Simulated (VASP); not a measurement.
# TaTe (Pm-3m) in VASP: further runs

TaTe is run at these levels: PBEsol, PBE; tasks: single point.

Program: VASP 6.6.1. These are calculated values, not measurements. Logs are shortened: lines on timing, memory, paths and dates and some standing lists are left out, and cuts for length are marked.

**1. The cell of the first run**

Symmetry: Pm-3m, No. 221, cubic system. The conventional cell has a = 3.617 Å, b = 3.617 Å, c = 3.617 Å, α = 90.00°, β = 90.00°, γ = 90.00°. Ta (site symmetry m-3m) has 8 Te at 3.13 Å and 6 Ta at 3.62 Å within 4.1 Å. Within 4.1 Å of Te (site symmetry m-3m) lie 8 Ta at 3.13 Å and 6 Te at 3.62 Å.

**2. Single point, PBEsol**

Input file INCAR:

```
SYSTEM = TaTe
PREC = Accurate
ENCUT = 500
EDIFF = 1E-6
ISMEAR = -1
SIGMA = 0.05
LREAL = .FALSE.
LASPH = .TRUE.
NELM = 120
ALGO = Normal
ISIF = 2
LWAVE = .FALSE.
LCHARG = .FALSE.
GGA = PS
NBANDS = 16
GGA_COMPAT = .FALSE.
```

Input file KPOINTS:

```
regular mesh
0
G
  7 7 7
  0 0 0
```

Input file POSCAR:

```
TaTe
1.0
    3.6169455900      0.0000000000      0.0000000000
    0.0000000000      3.6169455900      0.0000000000
    0.0000000000      0.0000000000      3.6169455900
Ta Te
1 1
Direct
    0.0000000000      0.0000000000      0.0000000000
    0.5000000000      0.5000000000      0.5000000000
```

Potentials or basis: VASP PAW PBE potentials, release 64 (Ta_pv, Te).

On the command line:

```
> cat potpaw_PBE.64/Ta_pv/POTCAR potpaw_PBE.64/Te/POTCAR > POTCAR
> mpirun -np 1 vasp_std > vasp.out
```

OUTCAR:

```text
SYSTEM = TaTe
   PREC = Accurate
   ENCUT = 500
   EDIFF = 1E-6
   ISMEAR = -1
   LREAL = .FALSE.
   LASPH = .TRUE.
   NELM = 120
   ISIF = 2
   GGA = PS

 ion  position               nearest neighbor table
   1  0.000  0.000  0.000-   2 3.13   2 3.13   2 3.13   2 3.13   2 3.13   2 3.13   2 3.13   2 3.13

   2  0.500  0.500  0.500-   1 3.13   1 3.13   1 3.13   1 3.13   1 3.13   1 3.13   1 3.13   1 3.13

  LATTYP: Found a simple cubic cell.
 ALAT       =     3.6169455900

  Lattice vectors:

 A1 = (   3.6169455900,   0.0000000000,   0.0000000000)
 A2 = (   0.0000000000,   3.6169455900,   0.0000000000)
 A3 = (   0.0000000000,   0.0000000000,   3.6169455900)

Analysis of symmetry for initial positions (statically):
=====================================================================
 Subroutine PRICEL returns:
 Original cell was already a primitive cell.

 Routine SETGRP: Setting up the symmetry group for a
 simple cubic supercell.

 Subroutine GETGRP returns: Found 48 space group operations
 (whereof 48 operations were pure point group operations)
 out of a pool of 48 trial point group operations.

The static configuration has the point symmetry O_h .

Analysis of symmetry for dynamics (positions and initial velocities):
=====================================================================
 Subroutine PRICEL returns:
 Original cell was already a primitive cell.

 Routine SETGRP: Setting up the symmetry group for a
 simple cubic supercell.

 Subroutine GETGRP returns: Found 48 space group operations
 (whereof 48 operations were pure point group operations)
 out of a pool of 48 trial point group operations.

The dynamic configuration has the point symmetry O_h .

 Subroutine INISYM returns: Found 48 space group operations
 (whereof 48 operations are pure point group operations),
 and found     1 'primitive' translations

----------------------------------------------------------------------------------------

                                     Primitive cell

  volume of cell :      47.3180

  direct lattice vectors                    reciprocal lattice vectors
     3.616945590  0.000000000  0.000000000     0.276476374  0.000000000  0.000000000
     0.000000000  3.616945590  0.000000000     0.000000000  0.276476374  0.000000000
     0.000000000  0.000000000  3.616945590     0.000000000  0.000000000  0.276476374

  length of vectors
     3.616945590  3.616945590  3.616945590     0.276476374  0.276476374  0.276476374

  position of ions in fractional coordinates (direct lattice)
     0.000000000  0.000000000  0.000000000
     0.500000000  0.500000000  0.500000000

  ion indices of the primitive-cell ions
   primitive index   ion index
                 1           1
                 2           2

----------------------------------------------------------------------------------------

 KPOINTS: regular mesh

Automatic generation of k-mesh.
 Grid dimensions read from file:
 generate k-points for:    7    7    7

 Generating k-lattice:

  Cartesian coordinates                     Fractional coordinates (reciprocal lattice)
     0.039496625  0.000000000  0.000000000     0.142857143  0.000000000  0.000000000
     0.000000000  0.039496625  0.000000000     0.000000000  0.142857143  0.000000000
     0.000000000  0.000000000  0.039496625     0.000000000  0.000000000  0.142857143

  Length of vectors
     0.039496625  0.039496625  0.039496625

  Shift w.r.t. Gamma in fractional coordinates (k-lattice)
     0.000000000  0.000000000  0.000000000

 Subroutine IBZKPT returns following result:
 ===========================================

 Found     20 irreducible k-points:

 Following reciprocal coordinates:
            Coordinates               Weight
  0.000000  0.000000  0.000000      1.000000
  0.142857  0.000000  0.000000      6.000000
  0.285714  0.000000  0.000000      6.000000
  0.428571  0.000000  0.000000      6.000000
  0.142857  0.142857  0.000000     12.000000
  0.285714  0.142857  0.000000     24.000000
[... 12 lines left out ...]
  0.428571  0.428571  0.285714     24.000000
  0.428571  0.428571  0.428571      8.000000
   k-points           NKPTS =     20   k-points in BZ     NKDIM =     20   number of bands    NBANDS=     16
   number of dos      NEDOS =    301   number of ions     NIONS =      2
   total plane-waves  NPLWV =  21952
   dimension x,y,z NGX =    28 NGY =   28 NGZ =   28
   dimension x,y,z NGXF=    56 NGYF=   56 NGZF=   56
   ions per type =               1   1
   NGX,Y,Z   is equivalent  to a cutoff of  12.87, 12.87, 12.87 a.u.
   NGXF,Y,Z  is equivalent  to a cutoff of  25.74, 25.74, 25.74 a.u.
 SYSTEM =  TaTe
   PREC   = accura    normal or accurate (medium, high low for compatibility)
   ISTART =      0    job   : 0-new  1-cont  2-samecut
   ICHARG =      2    charge: 1-file 2-atom 10-const
   ISPIN  =      1    spin polarized calculation?
   LNONCOLLINEAR =      F non collinear calculations
   LSORBIT =      F    spin-orbit coupling
   LASPH  =      T    aspherical Exc in radial PAW
   ENCUT  =  500.0 eV  36.75 Ry    6.06 a.u.   6.59  6.59  6.59*2*pi/ulx,y,z
   NELM   =    120;   NELMIN=  2; NELMDL= -5     # of ELM steps
   EDIFF  = 0.1E-05   stopping-criterion for ELM
   LREAL  =      F    real-space projection
   EDIFFG = 0.1E-04   stopping-criterion for IOM
   NSW    =      0    number of steps for IOM
   IBRION =     -1    ionic relax: 0-MD 1-quasi-New 2-CG
   NFREE  =      0    steps in history (QN), initial steepest desc. (CG)
   ISIF   =      2    stress and relaxation
   ISYM   =      2    0-nonsym 1-usesym 2-fastsym
   POTIM  = 0.5000    time-step for ionic-motion
   TEBEG  =    0.0;   TEEND  =   0.0 temperature during run
   PSTRESS=    0.0 pullay stress
   NELECT =      17.0000    total number of electrons
   NUPDOWN=      -1.0000    fix difference up-down
   EMIN   =  10.00;   EMAX   =-10.00  energy-range for DOS
   EFERMI =   0.00;   METHOD = LEGACY
   ISMEAR =    -1;   SIGMA  =   0.05  broadening in eV -4-tet -1-fermi 0-gaus
   EFERMI_NEDOS =   21; number of points for ismear=-14 and -15
   IALGO  =     38    algorithm
   IMIX   =      4    mixing-type and parameters
     AMIX     =   0.40;   BMIX     =  1.00
     AMIX_MAG =   1.60;   BMIX_MAG =  1.00
  volume/ion in A,a.u.               =      23.66       159.66
  Fermi-wavevector in a.u.,A,eV,Ry     =   1.163811  2.199284 18.428496  1.354456
  Thomas-Fermi vector in A             =   2.300356
   LORBIT       =      0    0 simple, 1 ext, 2 COOP (PROOUT), +10 PAW based schemes
   GGA     = PS    functional components
   LHFCALC =     F    Hartree Fock is set to
   AEXX    =    0.0000 exact exchange contribution
   IVDW    =     0    specifies the selected vdW correction
   LEPSILON=     F    determine dielectric tensor
   LRPA    =     F    only Hartree local field effects (RPA)
 non-spin polarized calculation
  energy-cutoff  :      500.00
  volume of cell :       47.32
 maximum number of plane-waves:      1225
 NGX is ok and might be reduce to    28
   NGX = 13   NGY = 13   NGZ = 13

 number of electron      17.0000002 magnetization

 Free energy of the ion-electron system (eV)
  ---------------------------------------------------
  ext. energy  EPLUGINS =         0.00000000
  ---------------------------------------------------
  free energy    TOTEN  =       -15.21955308 eV

  energy without entropy =      -15.19584074  energy(sigma->0) =      -15.20769691

 E-fermi :   7.6389     XC(G=0): -11.1956

 val. band max:        7.6022166380   @ k =   0.4286   0.4286   0.1429
 cond. band min:       7.6498514818   @ k =   0.4286   0.4286   0.1429
 fundamental gap:      0.0476348438
 Fermi energy:         7.6389166472

 k-point     1 :       0.0000    0.0000    0.0000
  band No.  band energies     occupation
      1     -27.7121      2.00000
      2     -27.7121      2.00000
      3     -27.7121      2.00000
      4      -6.1420      2.00000
      5       5.3983      2.00000
      6       5.3983      2.00000
[... 8 lines left out ...]
     15      15.3515      0.00000
     16      19.6551      0.00000

 k-point     2 :       0.1429    0.0000    0.0000
  band No.  band energies     occupation
      1     -27.7263      2.00000
      2     -27.7108      2.00000
      3     -27.7108      2.00000
      4      -5.9424      2.00000
      5       3.7863      2.00000
      6       5.5059      2.00000
[... 8 lines left out ...]
     15      15.9427      0.00000
     16      18.4526      0.00000

 k-point     3 :       0.2857    0.0000    0.0000
  band No.  band energies     occupation
      1     -27.7580      2.00000
      2     -27.7079      2.00000
      3     -27.7079      2.00000
      4      -5.4101      2.00000
      5       1.6784      2.00000
      6       5.3310      2.00000
[... 8 lines left out ...]
     15      15.9867      0.00000
     16      16.1639      0.00000

 k-point     4 :       0.4286    0.0000    0.0000
  band No.  band energies     occupation
      1     -27.7832      2.00000
      2     -27.7055      2.00000
      3     -27.7055      2.00000
      4      -4.8368      2.00000
      5       0.2630      2.00000
      6       5.0336      2.00000
[... 8 lines left out ...]
     15      13.6671      0.00000
     16      14.3493      0.00000
[... 248 lines left out ...]
 k-point    18 :       0.4286    0.2857    0.2857
  band No.  band energies     occupation
      1     -27.7718      2.00000
      2     -27.7459      2.00000
      3     -27.7441      2.00000
      4      -3.9745      2.00000
      5       1.8488      2.00000
      6       2.8156      2.00000
[... 8 lines left out ...]
     15      13.6971      0.00000
     16      16.9860      0.00000

 k-point    19 :       0.4286    0.4286    0.2857
  band No.  band energies     occupation
      1     -27.7689      2.00000
      2     -27.7685      2.00000
      3     -27.7423      2.00000
      4      -3.6268      2.00000
      5       2.1312      2.00000
      6       2.1662      2.00000
[... 8 lines left out ...]
     15      13.3213      0.00000
     16      15.1365      0.00000

 k-point    20 :       0.4286    0.4286    0.4286
  band No.  band energies     occupation
      1     -27.7660      2.00000
      2     -27.7655      2.00000
      3     -27.7655      2.00000
      4      -3.1809      2.00000
      5       2.0226      2.00000
      6       2.0226      2.00000
[... 8 lines left out ...]
     15      12.0591      0.00000
     16      13.0130      0.00000

------------------------ aborting loop because EDIFF is reached ----------------------------------------

  FORCE on cell =-STRESS in cart. coord.  units (eV):
  Direction    XX          YY          ZZ          XY          YZ          ZX
  --------------------------------------------------------------------------------------
  -------------------------------------------------------------------------------------
  Total       -6.0230975     -6.0230975     -6.0230975      0.0000000      0.0000000      0.0000000
  in kB     -203.9410006   -203.9410006   -203.9410006      0.0000000      0.0000000      0.0000000
  external PRESSURE =    -203.9410006 kB  Pullay stress =       0.0000000 kB

 VOLUME and BASIS-vectors are now :
 -----------------------------------------------------------------------------
  energy-cutoff  :      500.00
  volume of cell :       47.32
      direct lattice vectors                 reciprocal lattice vectors
     3.616945590  0.000000000  0.000000000     0.276476374  0.000000000  0.000000000
     0.000000000  3.616945590  0.000000000     0.000000000  0.276476374  0.000000000
     0.000000000  0.000000000  3.616945590     0.000000000  0.000000000  0.276476374

 POSITION                                       TOTAL-FORCE (eV/Angst)
 -----------------------------------------------------------------------------------
      0.00000      0.00000      0.00000         0.000000      0.000000      0.000000
      1.80847      1.80847      1.80847         0.000000      0.000000      0.000000
 -----------------------------------------------------------------------------------
    total drift:                               -0.000000      0.000000     -0.000000

  FREE ENERGIE OF THE ION-ELECTRON SYSTEM (eV)
  ---------------------------------------------------
  free  energy   TOTEN  =       -15.2195530802 eV

  energy  without entropy=      -15.1958407381  energy(sigma->0) =      -15.20769691
```

It took 10 s on 1 thread of Intel Xeon (Emerald Rapids), shared host; peak memory 0.16 GiB.

What came out:

```yaml
Free_energy: -15.2196 eV
Pressure: -20.4 GPa
Band_gap_on_the_k_mesh: zero (an odd number of electrons rules out a gap without spin polarisation)
```

Levels at points of the mesh, in eV from the Fermi level:
```tsv
k point	band 6	band 7	band 8	band 9	band 10	band 11
(0.00, 0.00, 0.00)	-2.24	-1.57	-1.57	-1.57	0.41	1.02
```

Caveat: the cell stands under tension; the PAW data sets were made with another functional, which shifts forces and pressure a little; spin-orbit coupling is left out, which moves the levels of the heavy elements; an odd number of electrons without spin polarisation forces a metal; a magnetic or distorted state may lie lower.

(Continued in part 2 of 2.)

The gap in the log of VASP goes by the Fermi energy; the results here count the filled bands.